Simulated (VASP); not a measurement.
# AlN in VASP: single point with PBE+D3(BJ)

Aim: the single point of AlN with PBE+D3(BJ).

Program: VASP 6.6.1. These are calculated values, not measurements. Logs are shortened: lines on timing, memory, paths and dates and some standing lists are left out, and cuts for length are marked.

## 1. The cell of the first run

The cell holds a slab with vacuum, 4 atoms: a = 3.121 Å, b = 3.121 Å, c = 17.500 Å, α = 90.00°, β = 90.00°, γ = 120.00°.

## 2. Single point, PBE+D3(BJ) (layers slid over each other)

Input file INCAR:

```
PREC     = Accurate       # precision mode
ENCUT    = 520            # plane-wave cutoff, eV
EDIFF    = 1E-6           # SCF threshold, eV
ISMEAR   = 0              # smearing method
SIGMA    = 0.05           # smearing width, eV
LREAL    = F              # projectors in reciprocal space
LASPH    = T              # aspherical terms in the spheres
NELM     = 120            # most SCF steps
ALGO     = Normal         # electronic algorithm
ISIF     = 2              # what is computed and relaxed
LWAVE    = F              # write WAVECAR
LCHARG   = F              # write CHGCAR
LDIPOL   = T            
IDIPOL   = 3            
DIPOL    = 0.5 0.5 0.383
GGA      = PE             # functional
IVDW     = 12             # dispersion correction
NBANDS   = 16             # bands
GGA_COMPAT= F            
NELMDL   = -8
```

Input file KPOINTS:

```
regular mesh
0
Gamma
  9 9 1
```

Input file POSCAR:

```
AlN
1.0
    3.1210850460      0.0000000000      0.0000000000
   -1.5605425230      2.7029389372      0.0000000000
    0.0000000000      0.0000000000     17.5000000000
Al N
2 2
Direct
    0.3333333333      0.6666666667      0.2571428571
    0.3333333333      0.8333333333      0.5085714286
    0.6666666667      0.3333333333      0.2571428571
    0.6666666667      0.5000000000      0.5085714286
```

Potentials or basis: VASP PAW PBE potentials, release 64 (Al, N).

Command:

```console
$ cat potpaw_PBE.64/Al/POTCAR potpaw_PBE.64/N/POTCAR > POTCAR
$ mpirun -np 1 vasp_std > vasp.out
```

OUTCAR:

```text
PREC = Accurate
   ENCUT = 520
   EDIFF = 1E-6
   ISMEAR = 0
   LREAL = F
   LASPH = T
   NELM = 120
   ISIF = 2
   GGA = PE
   IVDW = 12
   NELMDL = -8
 IVDW          = 12

 ion  position               nearest neighbor table
   1  0.333  0.667  0.257-   3 1.80   3 1.80   3 1.80
   2  0.333  0.833  0.509-   4 1.80   4 1.80   4 1.80
   3  0.667  0.333  0.257-   1 1.80   1 1.80   1 1.80
   4  0.667  0.500  0.509-   2 1.80   2 1.80   2 1.80

  LATTYP: Found a hexagonal cell.
 ALAT       =     3.1210850460
 C/A-ratio  =     5.6070243976

  Lattice vectors:

 A1 = (   3.1210850460,   0.0000000000,   0.0000000000)
 A2 = (  -1.5605425230,   2.7029389372,   0.0000000000)
 A3 = (   0.0000000000,   0.0000000000,  17.5000000000)

Analysis of symmetry for initial positions (statically):
=====================================================================
 Subroutine PRICEL returns:
 Original cell was already a primitive cell.

 Routine SETGRP: Setting up the symmetry group for a
 hexagonal supercell.

 Subroutine GETGRP returns: Found  2 space group operations
 (whereof  1 operations were pure point group operations)
 out of a pool of 24 trial point group operations.

The static configuration has the point symmetry C_1 .
 The point group associated with its full space group is C_2 .

Analysis of symmetry for dynamics (positions and initial velocities):
=====================================================================
 Subroutine PRICEL returns:
 Original cell was already a primitive cell.

 Routine SETGRP: Setting up the symmetry group for a
 hexagonal supercell.

 Subroutine GETGRP returns: Found  2 space group operations
 (whereof  1 operations were pure point group operations)
 out of a pool of 24 trial point group operations.

The dynamic configuration has the point symmetry C_1 .
 The point group associated with its full space group is C_2 .

 Subroutine INISYM returns: Found  2 space group operations
 (whereof  1 operations are pure point group operations),
 and found     1 'primitive' translations

----------------------------------------------------------------------------------------

                                     Primitive cell

  volume of cell :     147.6318

  direct lattice vectors                    reciprocal lattice vectors
     3.121085046  0.000000000  0.000000000     0.320401394  0.184983831  0.000000000
[... 98 lines left out ...]
   TEBEG  =    0.0;   TEEND  =   0.0 temperature during run
   PSTRESS=    0.0 pullay stress
   NELECT =      16.0000    total number of electrons
   NUPDOWN=      -1.0000    fix difference up-down
   EMIN   =  10.00;   EMAX   =-10.00  energy-range for DOS
   EFERMI =   0.00;   METHOD = LEGACY
   ISMEAR =     0;   SIGMA  =   0.05  broadening in eV -4-tet -1-fermi 0-gaus
   EFERMI_NEDOS =   21; number of points for ismear=-14 and -15
   IALGO  =     38    algorithm
   IMIX   =      4    mixing-type and parameters
     AMIX     =   0.40;   BMIX     =  1.00
     AMIX_MAG =   1.60;   BMIX_MAG =  1.00
  volume/ion in A,a.u.               =      36.91       249.07
  Fermi-wavevector in a.u.,A,eV,Ry     =   0.780527  1.474983  8.288984  0.609223
  Thomas-Fermi vector in A             =   1.883857
   LORBIT       =      0    0 simple, 1 ext, 2 COOP (PROOUT), +10 PAW based schemes
   GGA     = PE    functional components
   LHFCALC =     F    Hartree Fock is set to
   AEXX    =    0.0000 exact exchange contribution
   IVDW    =    12    specifies the selected vdW correction
   LEPSILON=     F    determine dielectric tensor
   LRPA    =     F    only Hartree local field effects (RPA)
 non-spin polarized calculation
 Gauss-broadening in eV      SIGMA  =   0.05
  energy-cutoff  :      520.00
  volume of cell :      147.63
 maximum number of plane-waves:      4006
   NGX = 11   NGY = 11   NGZ = 65

 dipolmoment           0.000000      0.000000      0.000029 electrons x Angstroem

 number of electron      15.9999998 magnetization

 dipolmoment           0.000000      0.000000     -0.000000 electrons x Angstroem

 Free energy of the ion-electron system (eV)
  ---------------------------------------------------
  ext. energy  EPLUGINS =         0.00000000
  ---------------------------------------------------
  free energy    TOTEN  =       -27.73917417 eV

  energy without entropy =      -27.73917417  energy(sigma->0) =      -27.73917417

 E-fermi :  -1.7421     XC(G=0):  -4.3444

 val. band max:       -2.0256563782   @ k =   0.3333   0.3333   0.0000
 cond. band min:       0.4381344621   @ k =   0.0000   0.0000   0.0000
 fundamental gap:      2.4637908403
 Fermi energy:        -1.7420795023

 k-point     1 :       0.0000    0.0000    0.0000
  band No.  band energies     occupation
      1     -15.8077      2.00000
      2     -15.7832      2.00000
      3      -4.6157      2.00000
      4      -4.1258      2.00000
      5      -2.8095      2.00000
      6      -2.8083      2.00000
[... 433 lines left out ...]
      3      -6.4083      2.00000
      4      -6.3639      2.00000
      5      -4.8804      2.00000
      6      -4.8523      2.00000
[... 8 lines left out ...]
     15       7.0100      0.00000
     16       7.8060      0.00000

 [... further k-points ...]

------------------------ aborting loop because EDIFF is reached ----------------------------------------

 vacuum level on the upper side and lower side of the slab       (xc-potential included)        -0.091        -0.091

 Edisp (eV)   -0.46287

 E8    (eV) :    -0.1837

  FORCE on cell =-STRESS in cart. coord.  units (eV):
  Direction    XX          YY          ZZ          XY          YZ          ZX
  --------------------------------------------------------------------------------------
  -------------------------------------------------------------------------------------
  Total      -0.13220    -0.12242    -0.29331    -0.00847     0.05954    -0.03437
  in kB      -1.43470    -1.32862    -3.18319    -0.09187     0.64614    -0.37305
  external pressure =       -1.98 kB  Pullay stress =        0.00 kB

 VOLUME and BASIS-vectors are now :
 -----------------------------------------------------------------------------
  energy-cutoff  :      520.00
  volume of cell :      147.63
      direct lattice vectors                 reciprocal lattice vectors
     3.121085046  0.000000000  0.000000000     0.320401394  0.184983831  0.000000000
    -1.560542523  2.702938937  0.000000000     0.000000000  0.369967662  0.000000000
     0.000000000  0.000000000 17.500000000     0.000000000  0.000000000  0.057142857

 POSITION                                       TOTAL-FORCE (eV/Angst)
 -----------------------------------------------------------------------------------
     -0.00000      1.80196      4.50000         0.004276     -0.003771      0.061298
     -0.26009      2.25245      8.90000        -0.001128      0.005589     -0.061298
      1.56054      0.90098      4.50000         0.003529     -0.009746     -0.002082
      1.30045      1.35147      8.90000        -0.006676      0.007929      0.002082
 -----------------------------------------------------------------------------------
    total drift:                                0.000002      0.000003     -0.000007

  FREE ENERGIE OF THE ION-ELECTRON SYSTEM (eV)
  ---------------------------------------------------
  free  energy   TOTEN  =       -28.2020481068 eV

  energy  without entropy=      -28.2020481068  energy(sigma->0) =      -28.20204811

 vacuum level on the upper side and lower side of the slab         3.152         3.153
```

stdout:

```text
POSCAR found type information on POSCAR AlN
 POSCAR found :  2 types and       4 ions
 scaLAPACK will be used
 LDA part: xc-table for (Slater+PW92), standard interpolation
 POSCAR, INCAR and KPOINTS ok, starting setup
 FFT: planning ... GRIDC
 FFT: planning ... GRID_SOFT
 FFT: planning ... GRID
 WAVECAR not read
 entering main loop
```

Wall time 73 s (1 thread of Intel Xeon 8481C, shared host); peak memory 0.29 GiB.

What came out:

- Free energy: -28.2020 eV
- Largest force: 0.062 eV/Å
- Band gap on the k mesh: 2.46 eV (least direct gap 3.24 eV)
- Dispersion energy per atom: -0.116 eV

Forces in eV/Å, atoms in the order of the input:
```
Al   0.004 -0.004  0.061
Al  -0.001  0.006 -0.061
N    0.004 -0.010 -0.002
N   -0.007  0.008  0.002
```

Levels at points of the mesh, in eV from the valence-band top:
```csv
k point,band 6,band 7,band 8,band 9,band 10,band 11
"(0.00, 0.00, 0.00)",-0.78,-0.78,-0.78,2.46,3.56,4.89
```

Caveat: the cell differs from its parent crystal (layers slid over each other).
